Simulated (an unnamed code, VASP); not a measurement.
**Two plane-wave programs on Au**

File INCAR:

```
SYSTEM = Au
PREC     = Accurate       ! precision mode
ENCUT    = 600            ! plane-wave cutoff, eV
EDIFF    = 1E-6           ! SCF threshold, eV
ISMEAR   = 0              ! smearing method
SIGMA    = 0.1            ! smearing width, eV
LREAL    = .FALSE.        ! projectors in reciprocal space
LASPH    = .TRUE.         ! aspherical terms in the spheres
NELM     = 60             ! most SCF steps
ALGO     = Normal         ! electronic algorithm
ISIF     = 3              ! what is computed and relaxed
LWAVE    = .FALSE.        ! write WAVECAR
LCHARG   = .FALSE.        ! write CHGCAR
GGA      = PS             ! functional
IBRION   = 2              ! ionic algorithm
NSW      = 80             ! ionic steps
EDIFFG   = -0.05          ! ionic threshold
```

Contents of KPOINTS:

```
regular mesh
0
G
  12 12 6
  0 0 0
```

Contents of POSCAR:

```
Au
1.0
    2.5718365546      0.0000000000      0.0000000000
   -1.2859182773      2.2272757907      0.0000000000
    0.0000000000      0.0000000000      4.2002153116
Au
2
Direct
    0.3333333333      0.6666666667      0.2500000000
    0.6666666667      0.3333333333      0.7500000000
```

Input for the unnamed code:

```yaml
crystal:
  lattice:
    - [2.5718365546, 0.0, 0.0]
    - [-1.2859182773, 2.2272757907, 0.0]
    - [0.0, 0.0, 4.2002153116]
  atoms:
    - { symbol: Au, position: [0.3333333333, 0.6666666667, 0.25] }
    - { symbol: Au, position: [0.6666666667, 0.3333333333, 0.75] }
basis:
  ecutwfc: 420
kpoints:
  mp_grid: { grid: [12, 12, 6] }
hamiltonian:
  xc: pbesol
scf:
  occupations: { method: gaussian, width: 0.1 }
output:
  forces: true
  stress: true
  eigenvalues: true
relax:
  adjacent_minimum: "off"
  f_tol: 0.05
  max_steps: 60
  cell: { stress_tol: 0.5 }
```

Alike in both runs: task relaxation of cell and atoms; functional PBEsol; k mesh 12 × 12 × 6; occupations gaussian, width 0.1 eV; no spin polarisation.

|  | VASP | unnamed code |
| --- | --- | --- |
| version | VASP 6.6.1 | unnamed code |
| potentials or method | VASP PAW PBE potentials, release 64 (Au), cutoff 600 eV | scalar-relativistic, plane waves, PAW |
| valence electrons in the cell | 22 | 38 |

The unnamed code gave:

```
gap on the k mesh at the Fermi level, each at its own relaxed structure (eV) : none
relaxed volume (Å³/atom)                                                     : 17.04
relaxed cell length with the largest relative difference (Å)                 : 4.847
```

Question: Which values does VASP return?

Answer: gap on the k mesh at the Fermi level, each at its own relaxed structure (eV): none; relaxed volume (Å³/atom): 17.02; relaxed cell length with the largest relative difference (Å): 4.858.

VASP's potentials were made for PBE, not for PBEsol. A gap of «none» marks a metal or a gap that the smearing closes. VASP's potentials hold 22 valence electrons a cell and the unnamed code's 38, so a difference there can come from the potentials and not from the codes.

Neither program's run includes spin-orbit coupling. Noted on VASP's run: the volume moved by over 15 %.

Run times:

- unnamed code: 28 s of wall time on 1 thread of an AMD EPYC 7R43 (Zen 3), started by `dft run input.yaml --threads 1 --pin off --max-ram 2560MiB --backend cpu --events-out ev --progress --plain --runs-dir out`.

Each run was timed once on a host shared with other jobs, which can slow it. The unnamed code's time covers its whole relaxation, of 11 steps. The unnamed code was a development build. These times show the scale of the cost.
